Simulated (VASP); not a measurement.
Wanted: the native input for a VASP 6.6.1 run.

* Task: single point
* Functional: r2SCAN
* Potentials or basis: VASP PAW PBE potentials, release 64 (Cu, O, Te, Ba_sv)
* Cutoff: 520 eV
* k mesh: 4 × 4 × 1
* Occupations: fermi-dirac, width 0.1 eV
* Spin: no spin polarisation
* Hubbard terms: Cu d U = 1.94 eV
* Dipole correction: no
* Further INCAR settings: ALGO = Normal; EDIFF = 1e-06; NBANDS = 48

The system is Ba2CuTeO6, a slab with vacuum.

```
Cu O Te Ba
1.0
    -5.52497    0.00000    0.00000
    -2.85431    5.11742    0.00000
     0.00000    0.00000  -12.43701
Cu O Te Ba
1 6 1 2
Direct
  0.17400 0.25771 0.77590
  0.97731 0.12261 0.68467
  0.84174 0.40330 0.86911
  0.30687 0.43130 0.87745
  0.47348 0.13267 0.66293
  0.93255 0.68545 0.65694
  0.37989 0.86177 0.88973
  0.53729 0.53304 0.96230
  0.47577 0.65110 0.67796
  0.85367 0.91699 0.86608
```

These files were run (other wordings do the same):

POSCAR

```
Ba2CuTeO6
1.0
   -5.5249720000      0.0000000000      0.0000000000
   -2.8543130000      5.1174160000      0.0000000000
    0.0000000000      0.0000000000    -12.4370080000
Cu O Te Ba
1 6 1 2
Direct
    0.1740030000      0.2577110000      0.7759030000
    0.9773130000      0.1226110000      0.6846680000
    0.8417440000      0.4032950000      0.8691130000
    0.3068660000      0.4312960000      0.8774520000
    0.4734810000      0.1326730000      0.6629300000
    0.9325510000      0.6854480000      0.6569350000
    0.3798930000      0.8617740000      0.8897320000
    0.5372930000      0.5330420000      0.9623000000
    0.4757670000      0.6511030000      0.6779590000
    0.8536660000      0.9169920000      0.8660750000
```

INCAR.step1

```
PREC = Accurate ; ENCUT = 520
ISMEAR = -1 ; SIGMA = 0.1
LREAL = F ; LASPH = T
NELM = 150 ; LMAXMIX = 4
LDAU = T ; LDAUTYPE = 2
LDAUL = 2 -1 -1 -1 ; LDAUU = 1.94 0 0 0
LDAUJ = 0 0 0 0 ; NBANDS = 48
GGA = PE ; ALGO = Normal
EDIFF = 1E-4 ; LWAVE = T
LCHARG = F
```

INCAR.step2

```
PREC = Accurate ; ENCUT = 520
EDIFF = 1E-6 ; ISMEAR = -1
SIGMA = 0.1 ; LREAL = F
LASPH = T ; NELM = 150
ALGO = Normal ; ISIF = 2
LWAVE = F ; LCHARG = T
LMAXMIX = 4 ; LDAU = T
LDAUTYPE = 2 ; LDAUL = 2 -1 -1 -1
LDAUU = 1.94 0 0 0 ; LDAUJ = 0 0 0 0
LDAUPRINT = 1 ; METAGGA = R2SCAN
LMIXTAU = T ; LELF = T
LVHAR = T ; NBANDS = 48
ISTART = 1
```

KPOINTS

```
regular mesh
0
Gamma
  4 4 1
```

Potentials or basis: VASP PAW PBE potentials, release 64 (Cu, O, Te, Ba_sv).

The run is started by

```sh
$ cat potpaw_PBE.64/Cu/POTCAR potpaw_PBE.64/O/POTCAR potpaw_PBE.64/Te/POTCAR potpaw_PBE.64/Ba_sv/POTCAR > POTCAR
$ cp INCAR.step1 INCAR
$ mpirun -np 1 vasp_std > vasp.out
$ cp INCAR.step2 INCAR
$ mpirun -np 1 vasp_std > vasp.out
```

Results of the run:

| Quantity | Value |
| --- | --- |
| Largest force | 3.180 eV/Å |
| Band gap on the k mesh | zero (an odd number of electrons rules out a gap without spin polarisation) |

Caveat: there is no dipole correction, which matters where the two faces differ; the PAW data sets were made with another functional, which shifts forces and pressure a little; spin-orbit coupling is left out, which moves the levels of the heavy elements; an odd number of electrons without spin polarisation forces a metal; a magnetic or distorted state may lie lower; U without spin polarisation on a metal has little footing.

Wall time 16 min on 1 thread of Intel(R) Xeon(R) Platinum 8488C (Sapphire Rapids), with other jobs on the host, peak memory 0.59 GiB.
